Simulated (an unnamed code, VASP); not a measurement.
## ZnSb2C: VASP beside the unnamed code

```
Zn Sb C
1.0
     3.82738    0.00000    0.00000
     0.00000    3.82738    0.00000
     0.00000    0.00000    5.97090
Zn Sb C
1 2 1
Direct
  0.00000 0.00000 0.00000
  0.00000 0.50000 0.29097
  0.50000 0.00000 0.70903
  0.50000 0.50000 0.50000
```

Alike in both runs: task single point; functional HSE06; k mesh 4 × 4 × 2; occupations fermi-dirac, width 0.02 eV; no spin polarisation.

|  | VASP | unnamed code |
| --- | --- | --- |
| version | VASP 6.6.1 | unnamed code |
| potentials or method | VASP PAW PBE potentials, release 64 (Zn, Sb, C) | plane waves, PAW |
| plane-wave cutoff (eV) | 520 | 420 |
| valence electrons in the cell | 26 | 46 |

```tsv
	VASP	unnamed code	unnamed code less VASP
pressure (GPa)	-1.3	-0.6	+0.65
rms of the force components (eV/Å)	0.189	0.191	+0.0015
```

VASP's potentials hold 26 valence electrons a cell and the unnamed code's 46, so a difference there can come from the potentials and not from the codes. The unnamed code's warnings: filled band counts differ across k points, stress exchange threshold loose, stress scf threshold loose.

The k mesh is coarse, so the values compare programs but aren't converged. Neither program's run includes spin-orbit coupling.

Cost of the runs:

|  | VASP | unnamed code |
| --- | --- | --- |
| wall time | not given | 32 s |
| run on | 1 core | 4 threads |
| processor | Intel Xeon Platinum 8259CL (Skylake/Cascade Lake) | Arm Neoverse N1 |
| launch command | `mpirun -np 1 vasp_std > vasp.out` | `dft run input.yaml --threads 4 --pin off --max-ram 3686MiB --backend cpu --events-out ev --progress --plain --runs-dir out` |

Each time is that of a single run on a shared host, so it is rough. A run may also have computed things that aren't shown. The unnamed code was a development build.
